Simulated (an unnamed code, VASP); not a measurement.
**Al2InAs3: VASP beside the unnamed code**

```
CELL_PARAMETERS angstrom
-2.07507 2.07507 8.83075
2.07507 -2.07507 8.83075
2.07507 2.07507 -8.83075
ATOMIC_POSITIONS crystal
Al 0.82934 0.82934 0.00000
Al 0.17066 0.17066 0.00000
In 0.50000 0.50000 0.00000
As 0.40730 0.90730 0.50000
As 0.09270 0.59270 0.50000
As 0.75000 0.25000 0.50000
```

Alike in both runs: functional PBE; k mesh 10 × 10 × 10; occupations gaussian, width 0.02 eV; no spin polarisation.

The unnamed code relaxed the structure, and its values are those at the end. VASP's run is a single point on that final structure, the one shown.

|  | VASP | unnamed code |
| --- | --- | --- |
| version | VASP 6.6.1 | unnamed code |
| potentials or method | VASP PAW PBE potentials, release 64 (Al, In_d, As) | scalar-relativistic, plane waves, PAW |
| plane-wave cutoff (eV) | 520 | 420 |
| valence electrons in the cell | 34 | 64 |

|  | VASP | unnamed code | unnamed code less VASP |
| --- | --- | --- | --- |
| gap on the k mesh at the Fermi level (eV) | 0.84 | 0.84 | -0.003 |
| least direct gap on the mesh (eV) | 0.84 | 0.84 | -0.003 |
| pressure (GPa) | 0.1 | 0.0 | -0.11 |

VASP's potentials hold 34 valence electrons a cell and the unnamed code's 64, so a difference there can come from the potentials and not from the codes.

Run times:

|  | VASP | unnamed code |
| --- | --- | --- |
| wall time | not given | 79 s |
| run on | 1 core | 1 thread |
| processor | AMD EPYC 9R45 (Zen 5) | AMD EPYC 9R45 (Zen 5) |
| launch command | `mpirun -np 1 vasp_std > vasp.out` | `dft run input.yaml --threads 1 --pin off --max-ram 2560MiB --backend cpu --events-out ev --progress --plain --runs-dir out` |

Each run was timed once on a shared host, so it is rough. The unnamed code's time covers its whole relaxation, of 4 steps. The unnamed code was a development build. These times show the scale of the cost.
